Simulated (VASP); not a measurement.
# TiH (Fm-3m) in VASP: notebook

Runs on TiH. Level: r2SCAN+D3(BJ). Tasks: single point.

All numbers are computed with VASP 6.6.1; they aren't measurements. Logs are shortened: lines on timing, memory, paths and dates and some standing lists are left out, and cuts for length are marked.

### 1 The cell of the first run

The structure is cubic, space group Fm-3m (No. 225). Conventional cell: a = 4.234 Å, b = 4.234 Å, c = 4.234 Å, α = 90.00°, β = 90.00°, γ = 90.00°. Within 2.8 Å of Ti (site symmetry m-3m) lie 6 H at 2.12 Å. H (site symmetry m-3m) has 6 Ti at 2.12 Å within 2.8 Å.

### 2 Single point, r2SCAN+D3(BJ)

File POSCAR:

```
TiH
1.0
    0.0000000000      2.1171961667      2.1171961667
    2.1171961667      0.0000000000      2.1171961667
    2.1171961667      2.1171961667      0.0000000000
Ti H
1 1
Direct
    0.0000000000      0.0000000000      0.0000000000
    0.5000000000      0.5000000000      0.5000000000
```

File INCAR.step1:

```
SYSTEM = TiH
PREC = Accurate
ENCUT = 550
ISMEAR = 1
SIGMA = 0.05
LREAL = .FALSE.
LASPH = .TRUE.
NELM = 120
NBANDS = 14
GGA = PE
ALGO = Normal
EDIFF = 1E-5
LWAVE = .TRUE.
LCHARG = .FALSE.
GGA_COMPAT = .FALSE.
```

File INCAR.step2:

```
SYSTEM = TiH
PREC = Accurate
ENCUT = 550
EDIFF = 1E-6
ISMEAR = 1
SIGMA = 0.05
LREAL = .FALSE.
LASPH = .TRUE.
NELM = 120
ALGO = Normal
ISIF = 2
LWAVE = .FALSE.
LCHARG = .TRUE.
METAGGA = R2SCAN
LMIXTAU = .TRUE.
IVDW = 12
VDW_S6 = 1.0
VDW_S8 = 0.78981345
VDW_A1 = 0.49484001
VDW_A2 = 5.73083694
LELF = .TRUE.
LVHAR = .TRUE.
NBANDS = 14
ISTART = 1
GGA_COMPAT = .FALSE.
```

File KPOINTS:

```
Automatic mesh
0
G
  9 9 9
  0 0 0
```

Potentials or basis: VASP PAW PBE potentials, release 64 (Ti_sv, H).

On the command line:

```
> cat potpaw_PBE.64/Ti_sv/POTCAR potpaw_PBE.64/H/POTCAR > POTCAR
> cp INCAR.step1 INCAR
> mpirun -np 1 vasp_std > vasp.out
> cp INCAR.step2 INCAR
> mpirun -np 1 vasp_std > vasp.out
```

OUTCAR:

```text
SYSTEM = TiH
   PREC = Accurate
   ENCUT = 550
   EDIFF = 1E-6
   ISMEAR = 1
   LREAL = .FALSE.
   LASPH = .TRUE.
   NELM = 120
   ISIF = 2
   METAGGA = R2SCAN
   IVDW = 12
   ISTART = 1
 IVDW          = 12

 ion  position               nearest neighbor table
   1  0.000  0.000  0.000-
   2  0.500  0.500  0.500-

  LATTYP: Found a face centered cubic cell.
 ALAT       =     4.2343923334

  Lattice vectors:

 A1 = (   0.0000000000,   2.1171961667,   2.1171961667)
 A2 = (   2.1171961667,   0.0000000000,   2.1171961667)
 A3 = (   2.1171961667,   2.1171961667,   0.0000000000)

Analysis of symmetry for initial positions (statically):
=====================================================================
 Subroutine PRICEL returns:
 Original cell was already a primitive cell.

 Routine SETGRP: Setting up the symmetry group for a
 face centered cubic supercell.

 Subroutine GETGRP returns: Found 48 space group operations
 (whereof 48 operations were pure point group operations)
 out of a pool of 48 trial point group operations.

The static configuration has the point symmetry O_h .

Analysis of symmetry for dynamics (positions and initial velocities):
=====================================================================
 Subroutine PRICEL returns:
 Original cell was already a primitive cell.

 Routine SETGRP: Setting up the symmetry group for a
 face centered cubic supercell.

 Subroutine GETGRP returns: Found 48 space group operations
 (whereof 48 operations were pure point group operations)
 out of a pool of 48 trial point group operations.

The dynamic configuration has the point symmetry O_h .

 Subroutine INISYM returns: Found 48 space group operations
 (whereof 48 operations are pure point group operations),
 and found     1 'primitive' translations

----------------------------------------------------------------------------------------

                                     Primitive cell

  volume of cell :      18.9807

  direct lattice vectors                    reciprocal lattice vectors
     0.000000000  2.117196167  2.117196167    -0.236161395  0.236161395  0.236161395
     2.117196167  0.000000000  2.117196167     0.236161395 -0.236161395  0.236161395
     2.117196167  2.117196167  0.000000000     0.236161395  0.236161395 -0.236161395

  length of vectors
     2.994167533  2.994167533  2.994167533     0.409043535  0.409043535  0.409043535

  position of ions in fractional coordinates (direct lattice)
     0.000000000  0.000000000  0.000000000
     0.500000000  0.500000000  0.500000000

  ion indices of the primitive-cell ions
   primitive index   ion index
                 1           1
                 2           2

----------------------------------------------------------------------------------------

 KPOINTS: Automatic mesh

Automatic generation of k-mesh.
 Grid dimensions read from file:
 generate k-points for:    9    9    9

 Generating k-lattice:

  Cartesian coordinates                     Fractional coordinates (reciprocal lattice)
    -0.026240155  0.026240155  0.026240155     0.111111111  0.000000000  0.000000000
     0.026240155 -0.026240155  0.026240155     0.000000000  0.111111111  0.000000000
     0.026240155  0.026240155 -0.026240155     0.000000000  0.000000000  0.111111111

  Length of vectors
     0.045449282  0.045449282  0.045449282

  Shift w.r.t. Gamma in fractional coordinates (k-lattice)
     0.000000000  0.000000000  0.000000000

 Subroutine IBZKPT returns following result:
 ===========================================

 Found     35 irreducible k-points:

 Following reciprocal coordinates:
            Coordinates               Weight
  0.000000  0.000000  0.000000      1.000000
  0.111111  0.000000  0.000000      8.000000
  0.222222  0.000000  0.000000      8.000000
  0.333333  0.000000  0.000000      8.000000
  0.444444  0.000000  0.000000      8.000000
  0.111111  0.111111  0.000000      6.000000
[... 16 lines left out ...]
 -0.333333  0.333333  0.000000     12.000000
  0.444444  0.444444  0.000000      6.000000
 [... further k-points ...]
   k-points           NKPTS =     35   k-points in BZ     NKDIM =     35   number of bands    NBANDS=     14
   number of dos      NEDOS =    301   number of ions     NIONS =      2
   total plane-waves  NPLWV =  13824
   dimension x,y,z NGX =    24 NGY =   24 NGZ =   24
   dimension x,y,z NGXF=    48 NGYF=   48 NGZF=   48
   ions per type =               1   1
   NGX,Y,Z   is equivalent  to a cutoff of  13.33, 13.33, 13.33 a.u.
   NGXF,Y,Z  is equivalent  to a cutoff of  26.65, 26.65, 26.65 a.u.
 SYSTEM =  TiH
   PREC   = accura    normal or accurate (medium, high low for compatibility)
   ISTART =      1    job   : 0-new  1-cont  2-samecut
   ICHARG =      0    charge: 1-file 2-atom 10-const
   ISPIN  =      1    spin polarized calculation?
   LNONCOLLINEAR =      F non collinear calculations
   LSORBIT =      F    spin-orbit coupling
   LASPH  =      T    aspherical Exc in radial PAW
   ENCUT  =  550.0 eV  40.42 Ry    6.36 a.u.   5.73  5.73  5.73*2*pi/ulx,y,z
   NELM   =    120;   NELMIN=  2; NELMDL=  0     # of ELM steps
   EDIFF  = 0.1E-05   stopping-criterion for ELM
   LREAL  =      F    real-space projection
[... 7 lines left out ...]
   TEBEG  =    0.0;   TEEND  =   0.0 temperature during run
   PSTRESS=    0.0 pullay stress
   NELECT =      13.0000    total number of electrons
   NUPDOWN=      -1.0000    fix difference up-down
   EMIN   =  10.00;   EMAX   =-10.00  energy-range for DOS
   EFERMI =   0.00;   METHOD = LEGACY
   ISMEAR =     1;   SIGMA  =   0.05  broadening in eV -4-tet -1-fermi 0-gaus
   EFERMI_NEDOS =   21; number of points for ismear=-14 and -15
   IALGO  =     38    algorithm
   IMIX   =      4    mixing-type and parameters
     AMIX     =   0.40;   BMIX     =  1.00
     AMIX_MAG =   1.60;   BMIX_MAG =  1.00
  volume/ion in A,a.u.               =       9.49        64.04
  Fermi-wavevector in a.u.,A,eV,Ry     =   1.443062  2.726991 28.333134  2.082427
  Thomas-Fermi vector in A             =   2.561512
   LORBIT       =      0    0 simple, 1 ext, 2 COOP (PROOUT), +10 PAW based schemes
   METAGGA = R2SCAN    functional components
   LHFCALC =     F    Hartree Fock is set to
   AEXX    =    0.0000 exact exchange contribution
   IVDW    =    12    specifies the selected vdW correction
   LEPSILON=     F    determine dielectric tensor
   LRPA    =     F    only Hartree local field effects (RPA)
 non-spin polarized calculation
 Methfessel and Paxton  Order N= 1 SIGMA  =   0.05
  energy-cutoff  :      550.00
  volume of cell :       18.98
 maximum number of plane-waves:       568
   NGX = 11   NGY = 11   NGZ = 11

 number of electron      13.0000003 magnetization

 Free energy of the ion-electron system (eV)
  ---------------------------------------------------
  ext. energy  EPLUGINS =         0.00000000
  ---------------------------------------------------
  free energy    TOTEN  =       -17.13506640 eV

  energy without entropy =      -17.13476936  energy(sigma->0) =      -17.13496738

 E-fermi :   8.4339     XC(G=0): -12.6143

 val. band max:        8.3188745614   @ k =  -0.4444   0.2222   0.1111
 cond. band min:       8.4452814068   @ k =  -0.4444   0.3333   0.0000
 fundamental gap:      0.1264068454
 Fermi energy:         8.4338610217

 k-point     1 :       0.0000    0.0000    0.0000
  band No.  band energies     occupation
      1     -50.6928      2.00000
      2     -25.6160      2.00000
      3     -25.6160      2.00000
      4     -25.6160      2.00000
      5      -1.4788      2.00000
      6       9.1482     -0.00000
      7       9.1482     -0.00000
      8       9.1482     -0.00000
      9      10.8774      0.00000
     10      10.8775      0.00000
     11      18.9943      0.00000
     12      23.1499      0.00000
     13      25.1222      0.00000
     14      25.1222      0.00000

 k-point     2 :       0.1111    0.0000    0.0000
  band No.  band energies     occupation
      1     -50.6818      2.00000
      2     -25.6848      2.00000
      3     -25.6241      2.00000
      4     -25.6241      2.00000
      5      -1.1386      2.00000
      6       8.8706     -0.00000
      7       9.2699     -0.00000
      8       9.2699     -0.00000
      9      10.7679      0.00000
     10      10.7679      0.00000
     11      17.7760      0.00000
     12      23.2887      0.00000
     13      25.4513      0.00000
     14      25.4513      0.00000

 k-point     3 :       0.2222    0.0000    0.0000
  band No.  band energies     occupation
      1     -50.6539      2.00000
      2     -25.8563      2.00000
      3     -25.6446      2.00000
      4     -25.6446      2.00000
      5      -0.1832      2.00000
      6       8.0834      2.00000
      7       9.3823     -0.00000
      8       9.3823     -0.00000
      9      10.7610      0.00000
     10      10.7611      0.00000
     11      16.0090      0.00000
     12      22.3504      0.00000
     13      26.1731      0.00000
     14      26.1731      0.00000

 k-point     4 :       0.3333    0.0000    0.0000
  band No.  band energies     occupation
      1     -50.6219      2.00000
      2     -26.0469      2.00000
      3     -25.6678      2.00000
      4     -25.6678      2.00000
      5       1.1982      2.00000
      6       6.8655      2.00000
      7       9.1625     -0.00000
      8       9.1625     -0.00000
      9      11.2359      0.00000
     10      11.2359      0.00000
     11      15.1543      0.00000
     12      20.0727      0.00000
     13      26.7132      0.00000
     14      26.7132      0.00000

 k-point     5 :       0.4444    0.0000    0.0000
  band No.  band energies     occupation
      1     -50.6009      2.00000
      2     -26.1690      2.00000
      3     -25.6828      2.00000
      4     -25.6828      2.00000
      5       2.6128      2.00000
      6       5.5268      2.00000
      7       8.9408     -0.00000
      8       8.9408     -0.00000
      9      11.7121      0.00000
     10      11.7121      0.00000
     11      15.3841      0.00000
[... 276 lines left out ...]
 k-point    22 :      -0.4444    0.3333    0.0000
  band No.  band energies     occupation
      1     -50.5721      2.00000
      2     -26.0642      2.00000
      3     -25.8930      2.00000
      4     -25.7708      2.00000
      5       1.9923      2.00000
      6       6.7853      2.00000
      7       8.4453      0.62437
      8      10.7233      0.00000
      9      11.7940      0.00000
     10      13.1398      0.00000
     11      14.7069      0.00000
     12      16.7929      0.00000
     13      20.4875      0.00000
     14      23.2108      0.00000

 k-point    23 :      -0.3333    0.3333    0.0000
  band No.  band energies     occupation
      1     -50.5751      2.00000
      2     -25.9931      2.00000
      3     -25.9788      2.00000
      4     -25.7405      2.00000
      5       2.3561      2.00000
      6       6.7976      2.00000
      7       7.9740      2.00000
      8      10.2803      0.00000
      9      11.3365      0.00000
     10      13.0355      0.00000
     11      15.8419      0.00000
     12      16.0324      0.00000
     13      22.2515      0.00000
     14      22.4849      0.00000

 k-point    24 :       0.4444    0.4444    0.0000
  band No.  band energies     occupation
      1     -50.5716      2.00000
      2     -26.1158      2.00000
      3     -25.8032      2.00000
      4     -25.8032      2.00000
      5       1.4388      2.00000
      6       6.6152      2.00000
      7       9.5501      0.00000
      8      11.8512      0.00000
      9      11.8512      0.00000
     10      11.8611      0.00000
     11      15.3279      0.00000
     12      18.5188      0.00000
     13      18.5188      0.00000
     14      22.8592      0.00000

 [... further k-points ...]

------------------------ aborting loop because EDIFF is reached ----------------------------------------

 Edisp (eV)   -0.34799

 E8    (eV) :    -0.1195

  FORCE on cell =-STRESS in cart. coord.  units (eV):
  Direction    XX          YY          ZZ          XY          YZ          ZX
  --------------------------------------------------------------------------------------
  -------------------------------------------------------------------------------------
  Total      -1.02654    -1.02654    -1.02654     0.00000    -0.00000     0.00000
  in kB     -86.65079   -86.65079   -86.65079     0.00000    -0.00000     0.00000
  external pressure =      -86.65 kB  Pullay stress =        0.00 kB

 VOLUME and BASIS-vectors are now :
 -----------------------------------------------------------------------------
  energy-cutoff  :      550.00
  volume of cell :       18.98
      direct lattice vectors                 reciprocal lattice vectors
     0.000000000  2.117196167  2.117196167    -0.236161395  0.236161395  0.236161395
     2.117196167  0.000000000  2.117196167     0.236161395 -0.236161395  0.236161395
     2.117196167  2.117196167  0.000000000     0.236161395  0.236161395 -0.236161395

 POSITION                                       TOTAL-FORCE (eV/Angst)
 -----------------------------------------------------------------------------------
      0.00000      0.00000      0.00000         0.000000     -0.000000      0.000000
      2.11720      2.11720      2.11720        -0.000000      0.000000      0.000000
 -----------------------------------------------------------------------------------
    total drift:                                0.000000     -0.000000     -0.000000

  FREE ENERGIE OF THE ION-ELECTRON SYSTEM (eV)
  ---------------------------------------------------
  free  energy   TOTEN  =       -17.4830593659 eV

  energy  without entropy=      -17.4827623271  energy(sigma->0) =      -17.48296035
```

Run time: 34 s. Hardware: 1 thread of Intel Xeon 8481C, shared host; peak memory 0.16 GiB.

What came out:

- Free energy: -17.4831 eV
- Pressure: -8.7 GPa
- Band gap on the k mesh: zero (an odd number of electrons rules out a gap without spin polarisation)
- Dispersion energy per atom: -0.174 eV

Caveat: the cell stands under tension; the PAW data sets were made with another functional, which shifts forces and pressure a little; an odd number of electrons without spin polarisation forces a metal; a magnetic or distorted state may lie lower.

### 3 Single point, r2SCAN+D3(BJ)

This run uses another cell than the first one, of 8.58 Å³/atom.

File POSCAR:

```
TiH
1.0
    0.0000000000      2.0470381526      2.0470381526
    2.0470381526      0.0000000000      2.0470381526
    2.0470381526      2.0470381526      0.0000000000
Ti H
1 1
Direct
    0.0000000000      0.0000000000      0.0000000000
    0.5000000000      0.5000000000      0.5000000000
```

File INCAR.step1:

```
PREC = Accurate ; ENCUT = 550
ISMEAR = 1 ; SIGMA = 0.05
LREAL = F ; LASPH = T
NELM = 120 ; NBANDS = 14
GGA = PE ; ALGO = Normal
EDIFF = 1E-5 ; LWAVE = T
LCHARG = F ; GGA_COMPAT = F
```

File INCAR.step2:

```
PREC = Accurate ; ENCUT = 550
EDIFF = 1E-6 ; ISMEAR = 1
SIGMA = 0.05 ; LREAL = F
LASPH = T ; NELM = 120
ALGO = Normal ; ISIF = 2
LWAVE = F ; LCHARG = F
METAGGA = R2SCAN ; LMIXTAU = T
IVDW = 12 ; VDW_S6 = 1.0
VDW_S8 = 0.78981345 ; VDW_A1 = 0.49484001
VDW_A2 = 5.73083694 ; NBANDS = 14
ISTART = 1 ; GGA_COMPAT = F
```

File KPOINTS:

```
regular mesh
0
Gamma
  9 9 9
```

Potentials or basis: VASP PAW PBE potentials, release 64 (Ti_sv, H).

On the command line:

```
> cat potpaw_PBE.64/Ti_sv/POTCAR potpaw_PBE.64/H/POTCAR > POTCAR
> cp INCAR.step1 INCAR
> mpirun -np 1 vasp_std > vasp.out
> cp INCAR.step2 INCAR
> mpirun -np 1 vasp_std > vasp.out
```

It took 44 s on 1 thread of Intel Xeon 8481C, shared host; peak memory 0.16 GiB.

Results (log left out):

```
Free energy                : -17.5007 eV
Pressure                   : 6.4 GPa
Band gap on the k mesh     : zero (an odd number of electrons rules out a gap without spin polarisation)
Dispersion energy per atom : -0.193 eV
```

Levels at points of the mesh, in eV from the Fermi level:
```csv
k point,band 3,band 4,band 5,band 6,band 7,band 8,band 9,band 10
"(0.00, 0.00, 0.00)",-33.82,-33.82,-10.44,0.70,0.70,0.70,2.65,2.65
```

Caveat: the cell stands under pressure; the PAW data sets were made with another functional, which shifts forces and pressure a little; an odd number of electrons without spin polarisation forces a metal; a magnetic or distorted state may lie lower.

### 4 Single point, r2SCAN+D3(BJ)

This run uses another cell than the first one, of 9.67 Å³/atom.

File POSCAR:

```
TiH
1.0
    0.0000000000      2.1306818562      2.1306818562
    2.1306818562      0.0000000000      2.1306818562
    2.1306818562      2.1306818562      0.0000000000
Ti H
1 1
Direct
    0.0000000000      0.0000000000      0.0000000000
    0.5000000000      0.5000000000      0.5000000000
```

File INCAR.step1:

```
SYSTEM = TiH
PREC = Accurate ; ENCUT = 550
ISMEAR = 1 ; SIGMA = 0.05
LREAL = .False. ; LASPH = .True.
NELM = 120 ; NBANDS = 14
GGA = PE ; ALGO = Normal
EDIFF = 1E-5 ; LWAVE = .True.
LCHARG = .False. ; GGA_COMPAT = .False.
```

File INCAR.step2:

```
SYSTEM = TiH
PREC = Accurate ; ENCUT = 550
EDIFF = 1E-6 ; ISMEAR = 1
SIGMA = 0.05 ; LREAL = .False.
LASPH = .True. ; NELM = 120
ALGO = Normal ; ISIF = 2
LWAVE = .False. ; LCHARG = .False.
METAGGA = R2SCAN ; LMIXTAU = .True.
IVDW = 12 ; VDW_S6 = 1.0
VDW_S8 = 0.78981345 ; VDW_A1 = 0.49484001
VDW_A2 = 5.73083694 ; NBANDS = 14
ISTART = 1 ; GGA_COMPAT = .False.
```

File KPOINTS:

```
Automatic mesh
0
Gamma
  9 9 9
  0 0 0
```

On the command line:

```
> cat potpaw_PBE.64/Ti_sv/POTCAR potpaw_PBE.64/H/POTCAR > POTCAR
> cp INCAR.step1 INCAR
> mpirun -np 1 vasp_std > vasp.out
> cp INCAR.step2 INCAR
> mpirun -np 1 vasp_std > vasp.out
```

It took 32 s on 1 thread of Intel Xeon 8481C, shared host; peak memory 0.16 GiB.

It converged, with:

```
Free energy                : -17.4610 eV
Pressure                   : -11.0 GPa
Band gap on the k mesh     : zero (an odd number of electrons rules out a gap without spin polarisation)
Dispersion energy per atom : -0.171 eV
```

Levels at points of the mesh, in eV from the Fermi level:
| k point | band 3 | band 4 | band 5 | band 6 | band 7 | band 8 | band 9 | band 10 |
| --- | --- | --- | --- | --- | --- | --- | --- | --- |
| (0.00, 0.00, 0.00) | -34.08 | -34.08 | -9.80 | 0.72 | 0.72 | 0.72 | 2.42 | 2.42 |

Caveat: the cell stands under tension; the PAW data sets were made with another functional, which shifts forces and pressure a little; an odd number of electrons without spin polarisation forces a metal; a magnetic or distorted state may lie lower.

### 5 Overview

```csv
cell,gap on the mesh (eV),pressure (GPa)
"a = 2.994 Å, angles 60.0°, 2 atoms",none,-8.7
"a = 2.895 Å, angles 60.0°, 2 atoms",none,6.4
"a = 3.013 Å, angles 60.0°, 2 atoms",none,-11.0
```

Alike in all rows: task single point; level r2SCAN+D3(BJ); potentials or basis VASP PAW PBE potentials, release 64 (Ti_sv, H); no spin polarisation; k mesh 9 × 9 × 9; cutoff (eV) 550; smearing methfessel-paxton 0.05 eV.

Caveats: the PAW data sets were made with another functional, which shifts forces and pressure a little; an odd number of electrons without spin polarisation forces a metal; a magnetic or distorted state may lie lower; the cell stands under tension (at least some runs); the cell stands under pressure (at least some runs).

Absolute energies hang on the potentials; compare differences alone.

The gap in the log of VASP goes by the Fermi energy; the results here count the filled bands.